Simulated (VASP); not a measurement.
Write the native input for VASP 6.6.1 that does the following.

| Item | Value |
| --- | --- |
| Task | single point |
| Functional | PBE |
| Potentials or basis | VASP PAW PBE potentials, release 64 (Pt) |
| Cutoff | 400 eV |
| k mesh | 1 × 1 × 8 |
| Occupations | gaussian, width 0.03 eV |
| Spin | no spin polarisation |
| Dipole correction | no |
| Further INCAR settings | ALGO = Normal; EDIFF = 1e-06; NBANDS = 17 |

The structure of Pt2 lies in POSCAR:

```
Pt
1.0
    8.0000000000      0.0000000000      0.0000000000
    0.0000000000      8.0000000000      0.0000000000
    0.0000000000      0.0000000000      4.8000000000
Pt
2
Direct
    0.5000000000      0.5000000000      0.0000000000
    0.5200000000      0.5000000000      0.5000000000
```

The input as run:

INCAR

```
PREC     = Accurate       # precision mode
ENCUT    = 400            # plane-wave cutoff, eV
EDIFF    = 1E-6           # SCF threshold, eV
ISMEAR   = 0              # smearing method
SIGMA    = 0.03           # smearing width, eV
LREAL    = F              # projectors in reciprocal space
LASPH    = T              # aspherical terms in the spheres
NELM     = 120            # most SCF steps
ALGO     = Normal         # electronic algorithm
ISIF     = 2              # what is computed and relaxed
LWAVE    = F              # write WAVECAR
LCHARG   = T              # write CHGCAR
GGA      = PE             # functional
LELF     = T              # ELF
LVHAR    = T            
NBANDS   = 17             # bands
GGA_COMPAT= F
```

KPOINTS

```
regular mesh
0
Gamma
  1 1 8
```

Potentials or basis: VASP PAW PBE potentials, release 64 (Pt).

Command:

```console
$ cat potpaw_PBE.64/Pt/POTCAR > POTCAR
$ mpirun -np 1 vasp_std > vasp.out
```

Results of the run:

The largest force is 0.702 eV/Å and the gap between the frontier levels is zero (band 10 reaches -3.84 eV, above the bottom of band 11 at -4.99 eV).

Caveat: spin-orbit coupling is left out, which moves the levels of the heavy elements.

It took 20 s on 1 thread of AMD EPYC 9R14, on a shared host, peak memory 0.24 GiB.
